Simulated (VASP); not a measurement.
# Zr3W (P6/mmm) in VASP: relaxation of cell and atoms with PBE

Aim: the relaxation of cell and atoms of Zr3W with PBE.

Program: VASP 6.6.1. These are calculated values, not measurements. Logs are shortened: lines on timing, memory, paths and dates and some standing lists are left out, and cuts for length are marked.

## (1) The cell of the first run

It takes space group P6/mmm (No. 191, hexagonal). Conventional cell: a = 4.447 Å, b = 4.447 Å, c = 4.586 Å, α = 90.00°, β = 90.00°, γ = 120.00°. Within 3.5 Å of Zr (site symmetry -6m2) lie 9 Zr at 2.57 to 3.44 Å and 3 W at 2.57 Å. Within 3.0 Å of Zr (site symmetry 6/mmm) lie 2 W at 2.29 Å. W (site symmetry 6/mmm) has 8 Zr at 2.29 to 2.57 Å within 3.0 Å.

The cell was generated, and may not be a known phase.

## (2) Relaxation of cell and atoms, PBE

The input, INCAR:

```
PREC = Accurate
ENCUT = 500
EDIFF = 1E-7
ISMEAR = 0
SIGMA = 0.2
LREAL = False
LASPH = True
NELM = 120
ALGO = Normal
ISIF = 3
LWAVE = False
LCHARG = False
GGA = PE
IBRION = 2
NSW = 36
EDIFFG = -0.08
GGA_COMPAT = False
NELMIN = 4
```

The input, KPOINTS:

```
regular mesh
0
Gamma
  5 5 4
```

The input, POSCAR:

```
Zr3W
1.0
    4.4471038700      0.0000000000      0.0000000000
   -2.2235519400      3.8513049300      0.0000000000
    0.0000000000      0.0000000000      4.5858827900
Zr W
3 1
Direct
    0.3333333300      0.6666666700      0.5000000000
    0.6666666700      0.3333333300      0.5000000000
    0.0000000000      0.0000000000      0.0000000000
    0.0000000000      0.0000000000      0.5000000000
```

Potentials or basis: VASP PAW PBE potentials, release 64 (Zr_sv, W_sv).

The run is started by

```
$ cat potpaw_PBE.64/Zr_sv/POTCAR potpaw_PBE.64/W_sv/POTCAR > POTCAR
$ mpirun -np 1 vasp_std > vasp.out
```

OUTCAR:

```text
PREC = Accurate
   ENCUT = 500
   EDIFF = 1E-7
   ISMEAR = 0
   LREAL = False
   LASPH = True
   NELM = 120
   ISIF = 3
   GGA = PE
   IBRION = 2
   NSW = 36
   EDIFFG = -0.08
   NELMIN = 4

 ion  position               nearest neighbor table
   1  0.333  0.667  0.500-   2 2.57   4 2.57   2 2.57   4 2.57   4 2.57   2 2.57   3 3.44   3 3.44
                             3 3.44   3 3.44   3 3.44   3 3.44
   2  0.667  0.333  0.500-   1 2.57   4 2.57   1 2.57   4 2.57   4 2.57   1 2.57   3 3.44   3 3.44
                             3 3.44   3 3.44   3 3.44   3 3.44
   3  0.000  0.000  0.000-   4 2.29   4 2.29   1 3.44   1 3.44   2 3.44   2 3.44   2 3.44   2 3.44
                             1 3.44   1 3.44   2 3.44   2 3.44   1 3.44   1 3.44
   4  0.000  0.000  0.500-   3 2.29   3 2.29   1 2.57   2 2.57   2 2.57   1 2.57   2 2.57   1 2.57

  LATTYP: Found a hexagonal cell.
 ALAT       =     4.4471038700
 C/A-ratio  =     1.0312065839

  Lattice vectors:

 A1 = (   4.4471038700,   0.0000000000,   0.0000000000)
 A2 = (  -2.2235519400,   3.8513049300,   0.0000000000)
 A3 = (   0.0000000000,   0.0000000000,   4.5858827900)

Analysis of symmetry for initial positions (statically):
=====================================================================
 Subroutine PRICEL returns:
 Original cell was already a primitive cell.

 Routine SETGRP: Setting up the symmetry group for a
 hexagonal supercell.

 Subroutine GETGRP returns: Found 24 space group operations
 (whereof 24 operations were pure point group operations)
 out of a pool of 24 trial point group operations.

The static configuration has the point symmetry D_6h.

Analysis of symmetry for dynamics (positions and initial velocities):
=====================================================================
 Subroutine PRICEL returns:
 Original cell was already a primitive cell.

 Routine SETGRP: Setting up the symmetry group for a
 hexagonal supercell.

 Subroutine GETGRP returns: Found 24 space group operations
 (whereof 24 operations were pure point group operations)
 out of a pool of 24 trial point group operations.

The dynamic configuration has the point symmetry D_6h.

 Subroutine INISYM returns: Found 24 space group operations
 (whereof 24 operations are pure point group operations),
 and found     1 'primitive' translations

----------------------------------------------------------------------------------------

                                     Primitive cell

  volume of cell :      78.5431

  direct lattice vectors                    reciprocal lattice vectors
     4.447103870  0.000000000  0.000000000     0.224865447  0.129826127  0.000000000
    -2.223551940  3.851304930  0.000000000     0.000000000  0.259652252  0.000000000
     0.000000000  0.000000000  4.585882790     0.000000000  0.000000000  0.218060523

  length of vectors
     4.447103870  4.447103877  4.585882790     0.259652253  0.259652252  0.218060523

  position of ions in fractional coordinates (direct lattice)
     0.333333330  0.666666670  0.500000000
     0.666666670  0.333333330  0.500000000
     0.000000000  0.000000000  0.000000000
     0.000000000  0.000000000  0.500000000

  ion indices of the primitive-cell ions
   primitive index   ion index
                 1           1
                 2           2
                 3           3
                 4           4

----------------------------------------------------------------------------------------

 KPOINTS: regular mesh

Automatic generation of k-mesh.
 Grid dimensions read from file:
 generate k-points for:    5    5    4

 Generating k-lattice:

  Cartesian coordinates                     Fractional coordinates (reciprocal lattice)
     0.044973089  0.025965225  0.000000000     0.200000000 -0.000000000  0.000000000
     0.000000000  0.051930450  0.000000000     0.000000000  0.200000000  0.000000000
     0.000000000  0.000000000  0.054515131     0.000000000  0.000000000  0.250000000

  Length of vectors
     0.051930451  0.051930450  0.054515131

  Shift w.r.t. Gamma in fractional coordinates (k-lattice)
     0.000000000  0.000000000  0.000000000

 Subroutine IBZKPT returns following result:
 ===========================================

 Found     15 irreducible k-points:

 Following reciprocal coordinates:
            Coordinates               Weight
  0.000000  0.000000  0.000000      1.000000
  0.200000 -0.000000  0.000000      6.000000
  0.400000  0.000000  0.000000      6.000000
  0.200000  0.200000  0.000000      6.000000
  0.400000  0.200000  0.000000      6.000000
  0.000000  0.000000  0.250000      2.000000
  0.200000 -0.000000  0.250000     12.000000
  0.400000  0.000000  0.250000     12.000000
  0.200000  0.200000  0.250000     12.000000
  0.400000  0.200000  0.250000     12.000000
  0.000000  0.000000  0.500000      1.000000
  0.200000 -0.000000  0.500000      6.000000
  0.400000  0.000000  0.500000      6.000000
  0.200000  0.200000  0.500000      6.000000
  0.400000  0.200000  0.500000      6.000000
   k-points           NKPTS =     15   k-points in BZ     NKDIM =     15   number of bands    NBANDS=     30
   number of dos      NEDOS =    301   number of ions     NIONS =      4
   total plane-waves  NPLWV =  36864
   dimension x,y,z NGX =    32 NGY =   32 NGZ =   36
   dimension x,y,z NGXF=    64 NGYF=   64 NGZF=   72
   ions per type =               3   1
   NGX,Y,Z   is equivalent  to a cutoff of  11.96, 11.96, 13.05 a.u.
   NGXF,Y,Z  is equivalent  to a cutoff of  23.93, 23.93, 26.10 a.u.
 SYSTEM =  unknown system
   PREC   = accura    normal or accurate (medium, high low for compatibility)
   ISTART =      0    job   : 0-new  1-cont  2-samecut
   ICHARG =      2    charge: 1-file 2-atom 10-const
   ISPIN  =      1    spin polarized calculation?
   LNONCOLLINEAR =      F non collinear calculations
   LSORBIT =      F    spin-orbit coupling
   LASPH  =      T    aspherical Exc in radial PAW
   ENCUT  =  500.0 eV  36.75 Ry    6.06 a.u.   8.11  8.11  8.36*2*pi/ulx,y,z
   NELM   =    120;   NELMIN=  4; NELMDL= -5     # of ELM steps
   EDIFF  = 0.1E-06   stopping-criterion for ELM
   LREAL  =      F    real-space projection
   EDIFFG = -.8E-01   stopping-criterion for IOM
   NSW    =     36    number of steps for IOM
   IBRION =      2    ionic relax: 0-MD 1-quasi-New 2-CG
   NFREE  =      1    steps in history (QN), initial steepest desc. (CG)
   ISIF   =      3    stress and relaxation
   ISYM   =      2    0-nonsym 1-usesym 2-fastsym
   POTIM  = 0.5000    time-step for ionic-motion
   TEBEG  =    0.0;   TEEND  =   0.0 temperature during run
   PSTRESS=    0.0 pullay stress
   NELECT =      50.0000    total number of electrons
   NUPDOWN=      -1.0000    fix difference up-down
   EMIN   =  10.00;   EMAX   =-10.00  energy-range for DOS
   EFERMI =   0.00;   METHOD = LEGACY
   ISMEAR =     0;   SIGMA  =   0.20  broadening in eV -4-tet -1-fermi 0-gaus
   EFERMI_NEDOS =   21; number of points for ismear=-14 and -15
   IALGO  =     38    algorithm
   IMIX   =      4    mixing-type and parameters
     AMIX     =   0.40;   BMIX     =  1.00
     AMIX_MAG =   1.60;   BMIX_MAG =  1.00
  volume/ion in A,a.u.               =      19.64       132.51
  Fermi-wavevector in a.u.,A,eV,Ry     =   1.408301  2.661303 26.984590  1.983311
  Thomas-Fermi vector in A             =   2.530473
   LORBIT       =      0    0 simple, 1 ext, 2 COOP (PROOUT), +10 PAW based schemes
   GGA     = PE    functional components
   LHFCALC =     F    Hartree Fock is set to
   AEXX    =    0.0000 exact exchange contribution
   IVDW    =     0    specifies the selected vdW correction
   LEPSILON=     F    determine dielectric tensor
   LRPA    =     F    only Hartree local field effects (RPA)
 conjugate gradient relaxation of ions
 non-spin polarized calculation
 Gauss-broadening in eV      SIGMA  =   0.20
  energy-cutoff  :      500.00
  volume of cell :       78.54
 maximum number of plane-waves:      2010
   NGX = 17   NGY = 17   NGZ = 17

--------------------------------------- Ionic step        1  -------------------------------------------

 number of electron      49.9999998 magnetization

 Free energy of the ion-electron system (eV)
  ---------------------------------------------------
  ext. energy  EPLUGINS =         0.00000000
  ---------------------------------------------------
  free energy    TOTEN  =       -31.98204037 eV

  energy without entropy =      -31.92411632  energy(sigma->0) =      -31.95307834

------------------------ aborting loop because EDIFF is reached ----------------------------------------

  FORCE on cell =-STRESS in cart. coord.  units (eV):
  Direction    XX          YY          ZZ          XY          YZ          ZX
  --------------------------------------------------------------------------------------
  -------------------------------------------------------------------------------------
  Total       24.2717138     24.2717139     22.4819275     -0.0000000      0.0000000      0.0000000
  in kB      495.1113649    495.1113662    458.6020544     -0.0000006      0.0000000      0.0000000
  external PRESSURE =     482.9415952 kB  Pullay stress =       0.0000000 kB

 VOLUME and BASIS-vectors are now :
 -----------------------------------------------------------------------------
  energy-cutoff  :      500.00
  volume of cell :       78.54
      direct lattice vectors                 reciprocal lattice vectors
     4.447103870  0.000000000  0.000000000     0.224865447  0.129826127  0.000000000
    -2.223551940  3.851304930  0.000000000     0.000000000  0.259652252  0.000000000
     0.000000000  0.000000000  4.585882790     0.000000000  0.000000000  0.218060523

 POSITION                                       TOTAL-FORCE (eV/Angst)
 -----------------------------------------------------------------------------------
     -0.00000      2.56754      2.29294        -0.000000      0.000000      0.000000
      2.22355      1.28377      2.29294         0.000000      0.000000      0.000000
      0.00000      0.00000      0.00000         0.000000     -0.000000      0.000000
      0.00000      0.00000      2.29294         0.000000     -0.000000      0.000000
 -----------------------------------------------------------------------------------
    total drift:                               -0.000000      0.000000     -0.000000

  FREE ENERGIE OF THE ION-ELECTRON SYSTEM (eV)
  ---------------------------------------------------
  free  energy   TOTEN  =       -31.9820403681 eV

  energy  without entropy=      -31.9241163201  energy(sigma->0) =      -31.95307834

--------------------------------------- Ionic step        2  -------------------------------------------

 number of electron      50.0000016 magnetization

 E-fermi :   3.2454     XC(G=0):  -8.4439

 val. band max:        3.2058584089   @ k =   0.4000   0.0000   0.5000
 cond. band min:       3.2890229313   @ k =   0.0000   0.0000   0.2500
 fundamental gap:      0.0831645223
 Fermi energy:         3.2454120779

 k-point     1 :       0.0000    0.0000    0.0000
  band No.  band energies     occupation
      1     -70.4700      2.00000
      2     -46.9307      2.00000
      3     -46.5861      2.00000
      4     -46.5443      2.00000
      5     -34.6040      2.00000
      6     -34.5836      2.00000
[... 620 lines left out ...]
 POSITION                                       TOTAL-FORCE (eV/Angst)
 -----------------------------------------------------------------------------------
     -0.00000      2.85640      2.53189         0.000000      0.000000     -0.000000
      2.47372      1.42820      2.53189        -0.000000     -0.000000      0.000000
     -0.00000      0.00000      0.00000        -0.000000      0.000000      0.000000
     -0.00000      0.00000      2.53189        -0.000000      0.000000      0.000000
 -----------------------------------------------------------------------------------
    total drift:                               -0.000000      0.000000     -0.000000

  FREE ENERGIE OF THE ION-ELECTRON SYSTEM (eV)
  ---------------------------------------------------
  free  energy   TOTEN  =       -35.3789165976 eV

  energy  without entropy=      -35.3182884934  energy(sigma->0) =      -35.34860255

--------------------------------------- Ionic step        6  -------------------------------------------

 number of electron      49.9999999 magnetization

 Free energy of the ion-electron system (eV)
  ---------------------------------------------------
  ext. energy  EPLUGINS =         0.00000000
  ---------------------------------------------------
  free energy    TOTEN  =       -35.38529434 eV

  energy without entropy =      -35.32669014  energy(sigma->0) =      -35.35599224

 E-fermi :   6.7325     XC(G=0): -10.2171

 val. band max:        6.7263823493   @ k =   0.2000  -0.0000   0.5000
 cond. band min:       6.8129736479   @ k =   0.0000   0.0000   0.0000
 fundamental gap:      0.0865912986
 Fermi energy:         6.7325156463

 k-point     1 :       0.0000    0.0000    0.0000
  band No.  band energies     occupation
      1     -66.4534      2.00000
      2     -42.4814      2.00000
      3     -42.2078      2.00000
      4     -41.9659      2.00000
      5     -31.1134      2.00000
      6     -30.6746      2.00000
[... 506 lines left out ...]
 POSITION                                       TOTAL-FORCE (eV/Angst)
 -----------------------------------------------------------------------------------
     -0.00000      2.86904      2.50898         0.000000     -0.000000      0.000000
      2.48467      1.43452      2.50898        -0.000000      0.000000     -0.000000
      4.96933     -0.00000     -0.00000        -0.000000     -0.000000      0.000000
      4.96933     -0.00000      2.50898        -0.000000     -0.000000      0.000000
 -----------------------------------------------------------------------------------
    total drift:                                0.000000      0.000000     -0.000000

  FREE ENERGIE OF THE ION-ELECTRON SYSTEM (eV)
  ---------------------------------------------------
  free  energy   TOTEN  =       -35.3852943407 eV

  energy  without entropy=      -35.3266901425  energy(sigma->0) =      -35.35599224

 reached required accuracy - stopping structural energy minimisation
```

It took 2.8 min on 1 thread of Intel Xeon 8259CL, shared host; peak memory 0.21 GiB.

Results:

```yaml
Free_energy: -35.3853 eV
Relaxed_volume: 26.83 Å³/atom
Relaxed_cell: a = 4.969 Å, b = 4.969 Å, c = 5.018 Å, α = 90.00°, β = 90.00°, γ = 120.00°
Space_group_after_relaxing_to_0.1_Å: P6/mmm (No. 191)
Energy_gained_by_relaxing: 850.8 meV/atom
Ionic_steps: 6
Pressure_after_relaxing: -0.1 GPa
Band_gap_on_the_k_mesh: zero (bands 25 and 26 overlap by 0.69 eV)
```

The path:
```csv
step,energy change (eV),largest force (eV/Å),pressure (GPa),volume (Å³)
1,0.0000,0.0000,48.29,78.54
2,1.0564,0.0000,-16.80,166.85
3,-3.3734,0.0000,-2.39,110.45
4,-3.3951,0.0000,-0.69,108.18
5,-3.3969,0.0000,-0.02,107.34
6,-3.4033,0.0000,-0.13,107.31
```

Final structure:
```cif
data_structure
_symmetry_space_group_name_H-M 'P 1'
_symmetry_Int_Tables_number 1
_cell_length_a 4.9693
_cell_length_b 4.9693
_cell_length_c 5.0180
_cell_angle_alpha 90.000
_cell_angle_beta 90.000
_cell_angle_gamma 120.000
_cell_volume 107.31
loop_
_atom_site_label
_atom_site_type_symbol
_atom_site_fract_x
_atom_site_fract_y
_atom_site_fract_z
_atom_site_occupancy
Zr1 Zr 0.33333 0.66667 0.50000 1
Zr2 Zr 0.66667 0.33333 0.50000 1
Zr3 Zr 0.00000 0.00000 0.00000 1
W1 W 0.00000 0.00000 0.50000 1
```

Caveat: the volume moved by over 15 % at a fixed basis, so the end points are rough; spin-orbit coupling is left out, which moves the levels of the heavy elements.

The gap in the log of VASP goes by the Fermi energy; the results here count the filled bands.